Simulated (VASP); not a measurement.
# AlAs: single point with PBE+D3(BJ)

AlAs, a slab with vacuum:

```
Al As
1.0
     4.03816    0.00000    0.00000
    -2.01908    3.49715    0.00000
     0.00000    0.00000   18.41728
Al As
2 2
Direct
  0.33333 0.66667 0.26924
  0.77778 0.22222 0.51513
  0.66667 0.33333 0.24434
  0.11111 0.88889 0.49023
```

This cell differs from its parent crystal: layers slid over each other.

```json
{
  "Program": "VASP 6.6.1",
  "Task": "single point",
  "Functional": "PBE",
  "Dispersion": "D3(BJ)",
  "Potentials or basis": "VASP PAW PBE potentials, release 64 (Al, As)",
  "Cutoff": "400 eV",
  "k mesh": "9 × 9 × 1",
  "Occupations": "gaussian, width 0.05 eV",
  "Spin": "no spin polarisation"
}
```

```yaml
Largest_force: 0.113 eV/Å
Band_gap_on_the_k_mesh: 1.04 eV (least direct gap 1.38 eV)
Dispersion_energy_per_atom: -0.169 eV
```

Forces on the atoms (eV/Å):
```
Al  -0.017  0.010  0.111
Al  -0.011  0.006 -0.052
As   0.009 -0.005  0.031
As   0.018 -0.011 -0.090
```

Levels at points of the mesh, in eV from the valence-band top:
```tsv
k point	band 5	band 6	band 7	band 8	band 9	band 10	band 11	band 12
(0.00, 0.00, 0.00)	-1.30	-1.29	-0.51	-0.51	1.04	1.90	2.99	4.01
```

It took 100 s on 1 thread of Intel Xeon 8481C (shared host), peak memory 0.32 GiB.

Caveat: the cell differs from its parent crystal (layers slid over each other).
